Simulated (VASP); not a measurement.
# NaH (P1) in VASP: relaxation of cell and atoms with PBE

Aim: the relaxation of cell and atoms of NaH with PBE.

Program: VASP 6.6.1. These are calculated values, not measurements. Logs are shortened: lines on timing, memory, paths and dates and some standing lists are left out, and cuts for length are marked.

## (1) The cell of the first run

The typed cell holds 8 atoms: a = 3.463 Å, b = 6.211 Å, c = 6.403 Å, α = 98.62°, β = 107.34°, γ = 89.65°.

## (2) Relaxation of cell and atoms, PBE

Contents of INCAR:

```
  PREC = Accurate
  ENCUT = 600
  EDIFF = 1E-6
  ISMEAR = 0
  SIGMA = 0.1
  LREAL = False
  LASPH = True
  NELM = 60
  ALGO = Normal
  ISIF = 3
  LWAVE = False
  LCHARG = False
  GGA = PE
  IBRION = 2
  NSW = 80
  EDIFFG = -0.025
```

Contents of KPOINTS:

```
Automatic mesh
0
Gamma
  4 2 4
```

Contents of POSCAR:

```
NaH
1.0
    1.7220184184      3.0045601848     -0.0491271845
   -5.3693782468      3.1219487686      0.0435155792
   -0.0463255593     -2.0745260533      6.0574993955
Na H
4 4
Direct
    0.3703710469      0.1029835680      0.7198009329
    0.8116111120      0.6142650996      0.7124961198
    0.6029625690      0.2186659324      0.2195057933
    0.0978325355      0.6991100944      0.2287594791
    0.0366090800      0.0104335720      0.0720477935
    0.5518092858      0.5191356325      0.0415090559
    0.8052001197      0.2597354261      0.5503255041
    0.2805092511      0.7613056751      0.5693653214
```

Potentials or basis: VASP PAW PBE potentials, release 64 (Na_pv, H).

Command:

```console
$ cat potpaw_PBE.64/Na_pv/POTCAR potpaw_PBE.64/H/POTCAR > POTCAR
$ mpirun -np 1 vasp_std > vasp.out
```

OUTCAR:

```text
PREC = Accurate
   ENCUT = 600
   EDIFF = 1E-6
   ISMEAR = 0
   LREAL = False
   LASPH = True
   NELM = 60
   ISIF = 3
   GGA = PE
   IBRION = 2
   NSW = 80
   EDIFFG = -0.025

 ion  position               nearest neighbor table
   1  0.370  0.103  0.720-
   2  0.812  0.614  0.712-
   3  0.603  0.219  0.220-
   4  0.098  0.699  0.229-
   5  0.037  0.010  0.072-
   6  0.552  0.519  0.042-
   7  0.805  0.260  0.550-
   8  0.281  0.761  0.569-

  LATTYP: Found a triclinic cell.
 ALAT       =     6.4030542189
 B/A-ratio  =     0.5408981951
 C/A-ratio  =     0.9700329918
 COS(alpha) =     0.0061258027
 COS(beta)  =     0.1499662208
 COS(gamma) =     0.2980834278

  Lattice vectors:

 A1 = (  -0.0463255593,  -2.0745260533,   6.0574993955)
 A2 = (  -1.7220184184,  -3.0045601848,   0.0491271845)
 A3 = (   5.3693782468,  -3.1219487686,  -0.0435155792)

Analysis of symmetry for initial positions (statically):
=====================================================================
 Subroutine PRICEL returns:
 Original cell was already a primitive cell.

 Routine SETGRP: Setting up the symmetry group for a
 triclinic supercell.

 Subroutine GETGRP returns: Found  1 space group operations
 (whereof  1 operations were pure point group operations)
 out of a pool of  2 trial point group operations.

The static configuration has the point symmetry C_1 .

Analysis of symmetry for dynamics (positions and initial velocities):
=====================================================================
 Subroutine PRICEL returns:
 Original cell was already a primitive cell.

 Routine SETGRP: Setting up the symmetry group for a
 triclinic supercell.

 Subroutine GETGRP returns: Found  1 space group operations
 (whereof  1 operations were pure point group operations)
 out of a pool of  2 trial point group operations.

The dynamic configuration has the point symmetry C_1 .

 Subroutine INISYM returns: Found  1 space group operations
 (whereof  1 operations are pure point group operations),
 and found     1 'primitive' translations

----------------------------------------------------------------------------------------

                                     Primitive cell

  volume of cell :     129.8838

  direct lattice vectors                    reciprocal lattice vectors
     1.722018418  3.004560185 -0.049127184     0.146295924  0.250400577  0.086874092
    -5.369378247  3.121948769  0.043515579    -0.139341471  0.080293663  0.026432727
    -0.046325559 -2.074526053  6.057499395     0.002187476  0.001453975  0.165599297

  length of vectors
     3.463400470  6.211173840  6.403054219     0.302737600  0.162977934  0.165620127

  position of ions in fractional coordinates (direct lattice)
     0.370371047  0.102983568  0.719800933
     0.811611112  0.614265100  0.712496120
     0.602962569  0.218665932  0.219505793
     0.097832535  0.699110094  0.228759479
     0.036609080  0.010433572  0.072047793
     0.551809286  0.519135633  0.041509056
     0.805200120  0.259735426  0.550325504
     0.280509251  0.761305675  0.569365321

  ion indices of the primitive-cell ions
   primitive index   ion index
                 1           1
                 2           2
                 3           3
                 4           4
                 5           5
                 6           6
                 7           7
                 8           8

----------------------------------------------------------------------------------------

 KPOINTS: Automatic mesh

Automatic generation of k-mesh.
 Grid dimensions read from file:
 generate k-points for:    4    2    4

 Generating k-lattice:

  Cartesian coordinates                     Fractional coordinates (reciprocal lattice)
     0.036573981  0.062600144  0.021718523     0.250000000  0.000000000  0.000000000
    -0.069670735  0.040146832  0.013216363     0.000000000  0.500000000 -0.000000000
     0.000546869  0.000363494  0.041399824     0.000000000 -0.000000000  0.250000000

  Length of vectors
     0.075684400  0.081488967  0.041405032

  Shift w.r.t. Gamma in fractional coordinates (k-lattice)
     0.000000000  0.000000000  0.000000000

 Subroutine IBZKPT returns following result:
 ===========================================

 Found     20 irreducible k-points:

 Following reciprocal coordinates:
            Coordinates               Weight
  0.000000  0.000000  0.000000      1.000000
  0.250000 -0.000000  0.000000      2.000000
  0.500000 -0.000000  0.000000      1.000000
 -0.000000  0.500000  0.000000      1.000000
  0.250000  0.500000  0.000000      2.000000
  0.500000  0.500000  0.000000      1.000000
[... 12 lines left out ...]
  0.250000  0.500000  0.500000      2.000000
  0.500000  0.500000  0.500000      1.000000
   k-points           NKPTS =     20   k-points in BZ     NKDIM =     20   number of bands    NBANDS=     21
   number of dos      NEDOS =    301   number of ions     NIONS =      8
   total plane-waves  NPLWV =  75600
   dimension x,y,z NGX =    28 NGY =   50 NGZ =   54
   dimension x,y,z NGXF=    56 NGYF=  100 NGZF=  108
   ions per type =               4   4
   NGX,Y,Z   is equivalent  to a cutoff of  13.44, 13.38, 14.02 a.u.
   NGXF,Y,Z  is equivalent  to a cutoff of  26.88, 26.77, 28.04 a.u.
 SYSTEM =  unknown system
   PREC   = accura    normal or accurate (medium, high low for compatibility)
   ISTART =      0    job   : 0-new  1-cont  2-samecut
   ICHARG =      2    charge: 1-file 2-atom 10-const
   ISPIN  =      1    spin polarized calculation?
   LNONCOLLINEAR =      F non collinear calculations
   LSORBIT =      F    spin-orbit coupling
   LASPH  =      T    aspherical Exc in radial PAW
   ENCUT  =  600.0 eV  44.10 Ry    6.64 a.u.   6.92 12.41 12.79*2*pi/ulx,y,z
   NELM   =     60;   NELMIN=  2; NELMDL= -5     # of ELM steps
   EDIFF  = 0.1E-05   stopping-criterion for ELM
   LREAL  =      F    real-space projection
   EDIFFG = -.3E-01   stopping-criterion for IOM
   NSW    =     80    number of steps for IOM
   IBRION =      2    ionic relax: 0-MD 1-quasi-New 2-CG
   NFREE  =      1    steps in history (QN), initial steepest desc. (CG)
   ISIF   =      3    stress and relaxation
   ISYM   =      2    0-nonsym 1-usesym 2-fastsym
   POTIM  = 0.5000    time-step for ionic-motion
   TEBEG  =    0.0;   TEEND  =   0.0 temperature during run
   PSTRESS=    0.0 pullay stress
   NELECT =      32.0000    total number of electrons
   NUPDOWN=      -1.0000    fix difference up-down
   EMIN   =  10.00;   EMAX   =-10.00  energy-range for DOS
   EFERMI =   0.00;   METHOD = LEGACY
   ISMEAR =     0;   SIGMA  =   0.10  broadening in eV -4-tet -1-fermi 0-gaus
   EFERMI_NEDOS =   21; number of points for ismear=-14 and -15
   IALGO  =     38    algorithm
   IMIX   =      4    mixing-type and parameters
     AMIX     =   0.40;   BMIX     =  1.00
     AMIX_MAG =   1.60;   BMIX_MAG =  1.00
  volume/ion in A,a.u.               =      16.24       109.56
  Fermi-wavevector in a.u.,A,eV,Ry     =   1.026297  1.939420 14.330823  1.053286
  Thomas-Fermi vector in A             =   2.160183
   LORBIT       =      0    0 simple, 1 ext, 2 COOP (PROOUT), +10 PAW based schemes
   GGA     = PE    functional components
   LHFCALC =     F    Hartree Fock is set to
   AEXX    =    0.0000 exact exchange contribution
   IVDW    =     0    specifies the selected vdW correction
   LEPSILON=     F    determine dielectric tensor
   LRPA    =     F    only Hartree local field effects (RPA)
 conjugate gradient relaxation of ions
 non-spin polarized calculation
 Gauss-broadening in eV      SIGMA  =   0.10
  energy-cutoff  :      600.00
  volume of cell :      129.88
 maximum number of plane-waves:      4360
   NGX = 13   NGY = 25   NGZ = 25

--------------------------------------- Ionic step        1  -------------------------------------------

 number of electron      32.0000009 magnetization

 Free energy of the ion-electron system (eV)
  ---------------------------------------------------
  ext. energy  EPLUGINS =         0.00000000
  ---------------------------------------------------
  free energy    TOTEN  =       -19.60171713 eV

  energy without entropy =      -19.60171713  energy(sigma->0) =      -19.60171713

------------------------ aborting loop because EDIFF is reached ----------------------------------------

  FORCE on cell =-STRESS in cart. coord.  units (eV):
  Direction    XX          YY          ZZ          XY          YZ          ZX
  --------------------------------------------------------------------------------------
  -------------------------------------------------------------------------------------
  Total        0.4544050      0.4424906      1.2401291      0.3080371      0.7266013      0.0557650
  in kB        5.6052960      5.4583265     15.2975659      3.7997800      8.9629635      0.6878875
  external PRESSURE =       8.7870628 kB  Pullay stress =       0.0000000 kB
[... 107 lines left out ...]
  FREE ENERGIE OF THE ION-ELECTRON SYSTEM (eV)
  ---------------------------------------------------
  free  energy   TOTEN  =       -19.7244574885 eV

  energy  without entropy=      -19.7244574885  energy(sigma->0) =      -19.72445749

[... ionic steps 4 to 51 ...]

--------------------------------------- Ionic step       52  -------------------------------------------

 number of electron      32.0000004 magnetization

------------------------ aborting loop because EDIFF is reached ----------------------------------------

  FORCE on cell =-STRESS in cart. coord.  units (eV):
  Direction    XX          YY          ZZ          XY          YZ          ZX
  --------------------------------------------------------------------------------------
  -------------------------------------------------------------------------------------
  Total        0.0461549      0.0377237      0.0187642     -0.0388318      0.0123246     -0.0417861
  in kB        0.5289575      0.4323320      0.2150471     -0.4450315      0.1412459     -0.4788899
  external PRESSURE =       0.3921122 kB  Pullay stress =       0.0000000 kB
[... 69 lines left out ...]
  energy  without entropy=      -20.0479045752  energy(sigma->0) =      -20.04790458

--------------------------------------- Ionic step       54  -------------------------------------------

 number of electron      32.0000000 magnetization

 Free energy of the ion-electron system (eV)
  ---------------------------------------------------
  ext. energy  EPLUGINS =         0.00000000
  ---------------------------------------------------
  free energy    TOTEN  =       -20.04888951 eV

  energy without entropy =      -20.04888951  energy(sigma->0) =      -20.04888951

 E-fermi :  -1.3846     XC(G=0):  -6.8787

 val. band max:       -1.9273136984   @ k =   0.2500   0.5000   0.0000
 cond. band min:       2.0548837544   @ k =   0.0000   0.0000   0.2500
 fundamental gap:      3.9821974528
 Fermi energy:        -1.3846426187

 k-point     1 :       0.0000    0.0000    0.0000
  band No.  band energies     occupation
      1     -23.9341      2.00000
      2     -23.9124      2.00000
      3     -23.9078      2.00000
      4     -23.8998      2.00000
      5     -23.8934      2.00000
      6     -23.8906      2.00000
[... 504 lines left out ...]
  FREE ENERGIE OF THE ION-ELECTRON SYSTEM (eV)
  ---------------------------------------------------
  free  energy   TOTEN  =       -20.0488895111 eV

  energy  without entropy=      -20.0488895111  energy(sigma->0) =      -20.04888951

 reached required accuracy - stopping structural energy minimisation
```

It took 14 min on 1 thread of Intel Xeon 6975P-C (Granite Rapids), shared host; peak memory 0.28 GiB.

What came out:

| Item | Value |
| --- | --- |
| Free energy | -20.0489 eV |
| Relaxed volume | 17.51 Å³/atom |
| Relaxed cell | a = 3.750 Å, b = 6.579 Å, c = 5.678 Å, α = 90.22°, β = 90.29°, γ = 90.67° |
| Space group after relaxing (to 0.1 Å) | P6_3mc (No. 186) |
| Energy gained by relaxing | 55.9 meV/atom |
| Ionic steps | 54 |
| Pressure after relaxing | 0.0 GPa |
| Largest force after relaxing | 0.015 eV/Å |
| Band gap on the k mesh | 3.98 eV (least direct gap 4.18 eV) |

Forces on the atoms (eV/Å):
```
Na   0.012  0.008 -0.002
Na   0.007  0.008 -0.003
Na  -0.004 -0.001 -0.012
Na  -0.005 -0.010 -0.004
H   -0.003 -0.010  0.007
H    0.000 -0.002  0.001
H   -0.010  0.000  0.004
H    0.002  0.006  0.008
```

Stress tensor (GPa, compression positive):
```
-0.03  0.03 -0.01
 0.03  0.07  0.01
-0.01  0.01 -0.06
```

The path:
```tsv
step	energy change (eV)	largest force (eV/Å)	pressure (GPa)	volume (Å³)
1	0.0000	0.5118	0.88	129.88
3	-0.1227	0.1523	-0.37	136.48
5	-0.1347	0.1339	-0.32	135.65
7	-0.1489	0.0959	0.08	132.54
9	-0.1591	0.0923	-0.05	132.92
11	-0.1606	0.0951	-0.11	133.12
13	-0.1717	0.0777	0.00	131.84
15	-0.1745	0.0923	0.11	131.00
17	-0.1930	0.1229	-0.04	132.60
19	-0.1993	0.1311	-0.11	133.14
21	-0.2090	0.0752	0.02	132.59
23	-0.2162	0.0525	0.10	132.48
25	-0.2219	0.0352	-0.07	133.98
27	-0.2271	0.0439	0.07	133.56
29	-0.2317	0.0551	0.22	133.07
31	-0.2351	0.1155	-0.06	136.02
33	-0.2407	0.0869	-0.02	135.82
35	-0.2714	0.1860	-0.34	141.07
37	-0.2919	0.1892	-0.29	141.40
39	-0.3221	0.1626	-0.12	140.64
41	-0.3465	0.1175	0.42	136.82
43	-0.3812	0.1372	-0.11	141.54
45	-0.4014	0.1240	-0.25	142.41
47	-0.4312	0.0727	0.04	140.22
49	-0.4415	0.0434	-0.04	140.75
51	-0.4458	0.0272	-0.01	140.32
53	-0.4462	0.0261	0.05	139.67
54	-0.4472	0.0145	-0.01	140.08
```

Final structure:
```
Na H
1.0
     1.90812    3.18553    0.52553
    -5.70253    3.23597    0.53718
     0.00643   -0.96146    5.59632
Na H
4 4
Direct
  0.19097 0.06435 0.68810
  0.68822 0.56409 0.68792
  0.70088 0.23250 0.18871
  0.19905 0.73282 0.18761
  0.19731 0.06385 0.09008
  0.69427 0.56360 0.09069
  0.69514 0.23198 0.59056
  0.19107 0.73245 0.59014
```

Caveat: the k points lie up to 0.48 Å⁻¹ apart in the final cell. A k mesh can miss the band edges.
